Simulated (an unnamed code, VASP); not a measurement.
## AlCu3 in VASP and in the unnamed code

```
Cu Al
1.0
     3.63738    0.00000    0.00000
     0.00000    3.63738    0.00000
     0.00000    0.00000    3.63738
Cu Al
3 1
Direct
  0.99622 0.49126 0.51297
  0.51009 0.00439 0.51140
  0.50622 0.50064 0.00781
  0.99868 0.00330 0.00018
```

Change from the starting cell: atoms moved at random, drawn with an rms of 0.05 Å.

Alike in both runs: task single point; functional PBEsol; k mesh 7 × 7 × 7; occupations fermi-dirac, width 0.05 eV; no spin polarisation.

|  | VASP | unnamed code |
| --- | --- | --- |
| version | VASP 6.6.1 | unnamed code |
| potentials or method | VASP PAW PBE potentials, release 64 (Cu, Al), cutoff 520 eV | all-electron LAPW, scalar-relativistic |

|  | VASP | unnamed code | unnamed code less VASP |
| --- | --- | --- | --- |
| gap on the k mesh at the Fermi level (eV) | none | none | - |
| pressure (GPa) | 0.1 | -0.4 | -0.58 |
| traceless stress, the component that is largest in VASP (GPa) | 0.14 | 0.14 | +0.001 |
| rms of the force components (eV/Å) | 0.228 | 0.227 | -0.0013 |

VASP's potentials were made for PBE, not for PBEsol. Atom by atom the forces differ by 0.001 eV/Å (rms over components). A gap of «none» marks a metal or a gap that the smearing closes. The unnamed code ran all-electron here, and VASP with PAW potentials.

Cost of the runs:

|  | VASP | unnamed code |
| --- | --- | --- |
| wall time | not given | 131 s |
| run on | 1 core | 2 threads |
| processor | Intel Xeon 8259CL | Arm Neoverse V2 |
| launch command | `mpirun -np 1 vasp_std > vasp.out` | `dft run input.yaml --threads 2 --pin off --max-ram 8192MiB --backend cpu --events-out ev --progress --plain --runs-dir out` |

Each run was timed once on a host shared with other jobs, which can slow it. A run may also have computed things that aren't shown. The unnamed code was a development build.
